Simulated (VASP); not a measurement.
Ca5SnN:

```
CELL_PARAMETERS angstrom
3.60000 0.00000 0.00000
-1.80000 3.11769 0.00000
0.00000 0.00000 15.50000
ATOMIC_POSITIONS crystal
Ca 0.33333 0.66667 0.52000
Ca 0.66667 0.33333 0.68000
Ca 0.33333 0.66667 0.00000
Ca 0.66667 0.33333 0.18000
Ca 0.00000 0.00000 0.84000
Sn 0.00000 0.00000 0.35000
N 0.00000 0.00000 0.09000
```

| Quantity | Value |
| --- | --- |
| Program | VASP 6.6.1 |
| Task | relaxation of cell and atoms |
| Functional | PBE |
| Potentials or basis | VASP PAW PBE potentials, release 64 (Ca_sv, Sn_d, N) |
| Cutoff | 600 eV |
| k mesh | 5 × 5 × 1 |
| Occupations | gaussian, width 0.2 eV |
| Spin | no spin polarisation |

At the start: pressure 5.6 GPa; volume 24.85 Å³/atom.

Question: Where does the relaxation end?

Answer: Over 20 steps the energy falls by 296.1 meV/atom and the volume is 30.45 Å³/atom (+22.5 %); space group P3m1 (No. 156, to 0.1 Å) before and after.

Step by step:
```tsv
step	energy change (eV)	largest force (eV/Å)	pressure (GPa)	volume (Å³)
1	0.0000	3.0119	5.55	173.97
2	-1.0122	1.9163	0.95	196.57
3	-1.2576	1.1830	-1.44	215.37
4	-1.5319	0.7506	-0.38	210.78
5	-1.6252	0.9071	0.81	206.68
6	-1.7580	0.7239	0.17	210.66
7	-1.8053	0.5326	-0.32	214.13
8	-1.8069	0.4959	-0.40	214.74
9	-1.8790	0.4147	-0.11	213.00
10	-1.9065	0.8099	0.30	211.01
11	-1.9695	0.5659	-0.08	212.26
12	-2.0148	0.5723	-0.70	214.89
13	-2.0467	0.2235	0.24	209.95
14	-2.0474	0.2667	0.11	210.54
15	-2.0643	0.1207	0.04	211.65
16	-2.0671	0.1137	0.01	212.33
17	-2.0686	0.0947	0.00	212.50
18	-2.0698	0.1221	0.00	212.83
19	-2.0708	0.1017	-0.03	212.91
20	-2.0727	0.0438	-0.10	213.17
```

Final structure:
```
CELL_PARAMETERS angstrom
3.72360 0.00000 0.00000
-1.86180 3.22473 0.00000
0.00000 0.00000 17.75290
ATOMIC_POSITIONS crystal
Ca 0.33333 0.66667 0.47583
Ca 0.66667 0.33333 0.66693
Ca 0.33333 0.66667 0.04375
Ca 0.66667 0.33333 0.18284
Ca 0.00000 0.00000 0.84499
Sn 0.00000 0.00000 0.33728
N 0.00000 0.00000 0.10838
```

Caveat: the k points lie up to 0.39 Å⁻¹ apart in the final cell, too coarse for converged energies and pressures of a metal; the volume moved by over 15 % at a fixed basis, so the end points are rough; the relaxation stopped at a loose force limit of 0.08 eV/Å, so its end isn't a converged minimum.

Timing: the PBE cell relaxation behind this (7 atoms in its input) took 35 min of wall time on one MPI rank of AMD EPYC 9755. Launch command: `mpirun -np 1 vasp_std > vasp.out`. The host was shared with other jobs.
